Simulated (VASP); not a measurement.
# K: single point with r2SCAN

The system is K.

```
K
1.0
     4.09492    0.00000    0.00000
     0.00000    4.09492    0.00000
     0.00000    0.00000    4.31044
K
1
Cartesian
  0.0000 0.0000 0.0000
```

This cell differs from its parent crystal: strain -0.050 along x and y, +0.000 along z.

| Property | Result |
| --- | --- |
| Program | VASP 6.6.1 |
| Task | single point |
| Functional | r2SCAN |
| Potentials or basis | VASP PAW PBE potentials, release 64 (K_sv) |
| Cutoff | 520 eV |
| k mesh | 12 × 12 × 12 |
| Occupations | gaussian, width 0.15 eV |
| Spin | no spin polarisation |

```json
{"Pressure": "0.3 GPa", "Band gap on the k mesh": "zero (an odd number of electrons rules out a gap without spin polarisation)"}
```

Stress tensor (GPa, compression positive):
```
 0.52  0.00  0.00
 0.00  0.52  0.00
 0.00  0.00 -0.11
```

Levels at points of the mesh, in eV from the Fermi level:
| k point | band 2 | band 3 | band 4 | band 5 | band 6 | band 7 |
| --- | --- | --- | --- | --- | --- | --- |
| (0.00, 0.00, 0.00) | -16.54 | -16.54 | -16.54 | -2.32 | 3.12 | 3.29 |
| (0.50, 0.00, 0.00) | -16.67 | -16.53 | -16.53 | 0.14 | 0.24 | 3.96 |
| (0.50, 0.50, 0.00) | -16.65 | -16.65 | -16.52 | 1.09 | 2.67 | 2.67 |
| (0.00, 0.00, 0.50) | -16.63 | -16.53 | -16.53 | -0.07 | -0.03 | 3.86 |
| (0.50, 0.00, 0.50) | -16.66 | -16.61 | -16.52 | 1.05 | 2.36 | 2.44 |
| (0.50, 0.50, 0.50) | -16.64 | -16.64 | -16.59 | 2.27 | 2.52 | 2.52 |

Run time: 3.4 min on 1 thread of Intel(R) Xeon(R) 6975P-C (Granite Rapids), on a shared host, peak memory 0.27 GiB.

Caveat: the cell differs from its parent crystal (strain -0.050 along x and y, +0.000 along z); the PAW data sets were made with another functional, which shifts forces and pressure a little.
